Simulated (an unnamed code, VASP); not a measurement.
## Ge7Au: VASP beside the unnamed code

Contents of INCAR:

```
SYSTEM = Ge7Au
PREC = Accurate ; ENCUT = 520
EDIFF = 1E-7 ; ISMEAR = 0
SIGMA = 0.1 ; LREAL = .FALSE.
LASPH = .TRUE. ; NELM = 100
ALGO = Normal ; ISIF = 2
LWAVE = .FALSE. ; LCHARG = .FALSE.
GGA = PE ; NBANDS = 64
```

Contents of KPOINTS:

```
regular mesh
0
G
  4 4 4
  0 0 0
```

POSCAR

```
Ge7Au
1.0
    5.8630507900      0.0000000000      0.0000000000
    0.0000000000      5.8630507900      0.0000000000
    0.0000000000      0.0000000000      5.8630507900
Ge Au
7 1
Direct
    0.2526152100      0.2526152100      0.2526152100
    0.0000000000      0.5000000000      0.5000000000
    0.5000000000      0.5000000000      0.0000000000
    0.5000000000      0.0000000000      0.5000000000
    0.7473847900      0.2526152100      0.7473847900
    0.7473847900      0.7473847900      0.2526152100
    0.2526152100      0.7473847900      0.7473847900
    0.0000000000      0.0000000000      0.0000000000
```

Input for the unnamed code:

```yaml
crystal:
  lattice:
    - [5.86305079, 0.0, 0.0]
    - [0.0, 5.86305079, 0.0]
    - [0.0, 0.0, 5.86305079]
  atoms:
    - { symbol: Ge, position: [0.25261521, 0.25261521, 0.25261521] }
    - { symbol: Ge, position: [0.0, 0.5, 0.5] }
    - { symbol: Ge, position: [0.5, 0.5, 0.0] }
    - { symbol: Ge, position: [0.5, 0.0, 0.5] }
    - { symbol: Ge, position: [0.74738479, 0.25261521, 0.74738479] }
    - { symbol: Ge, position: [0.74738479, 0.74738479, 0.25261521] }
    - { symbol: Ge, position: [0.25261521, 0.74738479, 0.74738479] }
    - { symbol: Au, position: [0.0, 0.0, 0.0] }
basis:
  ecutwfc: 420
kpoints:
  mp_grid: { grid: [4, 4, 4] }
hamiltonian:
  xc: pbe
scf:
  occupations: { method: gaussian, width: 0.1 }
  lower_state_search: "off"
output:
  forces: true
  stress: true
  eigenvalues: true
```

Change from the starting cell: species swapped into the Si7Ge type (P-43m, No. 215).

Alike in both runs: task single point; functional PBE; k mesh 4 × 4 × 4; occupations gaussian, width 0.1 eV; no spin polarisation.

|  | VASP | unnamed code |
| --- | --- | --- |
| version | VASP 6.6.1 | unnamed code |
| potentials or method | VASP PAW PBE potentials, release 64 (Ge_d, Au) | scalar-relativistic, plane waves, PAW |
| plane-wave cutoff (eV) | 520 | 420 |
| valence electrons in the cell | 109 | 117 |

```tsv
	VASP	unnamed code	unnamed code less VASP
gap on the k mesh at the Fermi level (eV)	none	none	-
pressure (GPa)	-1.7	-1.7	+0.03
rms of the force components (eV/Å)	0.070	0.070	+0.0001
```

Atom by atom the forces differ by 0.000 eV/Å (rms over components). A gap of «none» marks a metal or a gap that the smearing closes. The functional is the same, so the differences come from potentials, cutoffs and numerics. VASP's potentials hold 109 valence electrons a cell and the unnamed code's 117, so a difference there can come from the potentials and not from the codes.

Spin-orbit coupling is off throughout.

How long it took:

|  | VASP | unnamed code |
| --- | --- | --- |
| wall time | not given | 11 s |
| run on | 1 core | 1 thread |
| processor | AMD EPYC 9R14 (Zen 4) | Intel Xeon Platinum 8259CL (Skylake/Cascade Lake) |
| launch command | `mpirun -np 1 vasp_std > vasp.out` | `dft run input.yaml --threads 1 --pin off --max-ram 2048MiB --backend cpu --events-out ev --progress --plain --runs-dir out` |

Each time is that of a single run on a host shared with other jobs, which can slow it. A time includes anything else that the run computed. The unnamed code was a development build. These times show the scale of the cost.
